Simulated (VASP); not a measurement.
Crystal: ZnO.

```xyz
4
Lattice="3.2796 0.0000 0.0000 -1.6398 2.8402 0.0000 0.0000 0.0000 5.2888" Properties=species:S:1:pos:R:3 pbc="T T T"
Zn    1.6398    0.9467    2.6460
Zn    0.0000    1.8935    0.0016
O     1.6398    0.9467    4.6541
O     0.0000    1.8935    2.0098
```

```yaml
Program: VASP 6.6.1
Task: relaxation of cell and atoms
Functional: r2SCAN
Potentials_or_basis: VASP PAW PBE potentials, release 64 (Zn, O)
Cutoff: 660 eV
k_mesh: 9 × 9 × 6
Occupations: gaussian, width 0.02 eV
Spin: no spin polarisation
```

At the start: pressure -5.1 GPa; volume 12.32 Å³/atom.

Where does the relaxation end?

Over 3 steps the energy falls by 8.0 meV/atom and the volume is 11.85 Å³/atom (-3.8 %); space group P6_3mc (No. 186, to 0.1 Å) before and after.

The path:
```tsv
step	energy change (eV)	largest force (eV/Å)	pressure (GPa)	volume (Å³)
1	0.0000	0.0156	-5.14	49.26
2	-0.0235	0.0033	3.19	46.50
3	-0.0319	0.0023	0.19	47.39
```

Final structure:
```
CELL_PARAMETERS angstrom
3.23806 0.00000 0.00000
-1.61903 2.80424 0.00000
0.00000 0.00000 5.21874
ATOMIC_POSITIONS crystal
Zn 0.66667 0.33333 0.50040
Zn 0.33333 0.66667 0.00040
O 0.66667 0.33333 0.87991
O 0.33333 0.66667 0.37991
```

Caveat: the PAW data sets were made with another functional, which shifts forces and pressure a little.

Time and hardware: the r2SCAN cell relaxation behind this (4 atoms in its input) took 29 min (wall time) on one MPI rank of virtual AMD Turin. Launch command: `mpirun -np 1 vasp_std > vasp.out`. The host was shared with other jobs, which can slow a run.
